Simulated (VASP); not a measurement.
Write the native input for VASP 6.6.1 that does the following.

```yaml
Task: single point
Functional: r2SCAN
Potentials_or_basis: VASP PAW PBE potentials, release 64 (Sb, Al, Bi_d)
Cutoff: 550 eV
k_mesh: 6 × 6 × 6
Occupations: fermi-dirac, width 0.02 eV
Spin: no spin polarisation
Dipole_correction: no
Further_INCAR_settings: ALGO = Normal; EDIFF = 1e-06; NBANDS = 41
```

Crystal: Al4Bi3Sb.

```
Sb Al Bi
1.0
    -3.18987    3.18987    6.37993
     3.18987   -3.18987    6.37993
     3.18987    3.18987   -6.37993
Sb Al Bi
1 4 3
Direct
  0.00000 0.00000 0.00000
  0.63133 0.63133 0.50933
  0.87800 0.36867 0.00000
  0.12200 0.12200 0.49067
  0.36867 0.87800 0.00000
  0.25000 0.75000 0.50000
  0.50000 0.50000 0.00000
  0.75000 0.25000 0.50000
```

One way to write it, as run:

POSCAR

```
Al4Bi3Sb
1.0
   -3.1898650902      3.1898650902      6.3799271686
    3.1898650902     -3.1898650902      6.3799271686
    3.1898650902      3.1898650902     -6.3799271686
Sb Al Bi
1 4 3
Direct
    0.0000000000      0.0000000000      0.0000000000
    0.6313325722      0.6313325722      0.5093305931
    0.8779980209      0.3686674278      0.0000000000
    0.1220019791      0.1220019791      0.4906694069
    0.3686674278      0.8779980209      0.0000000000
    0.2500000000      0.7500000000      0.5000000000
    0.5000000000      0.5000000000      0.0000000000
    0.7500000000      0.2500000000      0.5000000000
```

INCAR.step1

```
  ALGO = Normal
  EDIFF = 1E-5
  ENCUT = 550
  GGA = PE
  GGA_COMPAT = False
  ISMEAR = -1
  LASPH = True
  LCHARG = False
  LREAL = False
  LWAVE = True
  NBANDS = 41
  NELM = 120
  PREC = Accurate
  SIGMA = 0.02
```

INCAR.step2

```
  ALGO = Normal
  EDIFF = 1E-6
  ENCUT = 550
  GGA_COMPAT = False
  ISIF = 2
  ISMEAR = -1
  ISTART = 1
  LASPH = True
  LCHARG = False
  LMIXTAU = True
  LREAL = False
  LWAVE = False
  METAGGA = R2SCAN
  NBANDS = 41
  NELM = 120
  PREC = Accurate
  SIGMA = 0.02
```

KPOINTS

```
k-points
0
Gamma
  6 6 6
```

Potentials or basis: VASP PAW PBE potentials, release 64 (Sb, Al, Bi_d).

Launch:

```console
$ cat potpaw_PBE.64/Sb/POTCAR potpaw_PBE.64/Al/POTCAR potpaw_PBE.64/Bi_d/POTCAR > POTCAR
$ cp INCAR.step1 INCAR
$ mpirun -np 1 vasp_std > vasp.out
$ cp INCAR.step2 INCAR
$ mpirun -np 1 vasp_std > vasp.out
```

It gave:

* Pressure: -1.4 GPa
* Largest force: 0.020 eV/Å
* Band gap on the k mesh: 0.33 eV

Caveat: the PAW data sets were made with another functional, which shifts forces and pressure a little; spin-orbit coupling is left out, which moves the levels of the heavy elements.

Run time: 15 min on 1 thread of Intel(R) Xeon(R) 6975P-C (Granite Rapids) (shared host), peak memory 0.71 GiB.
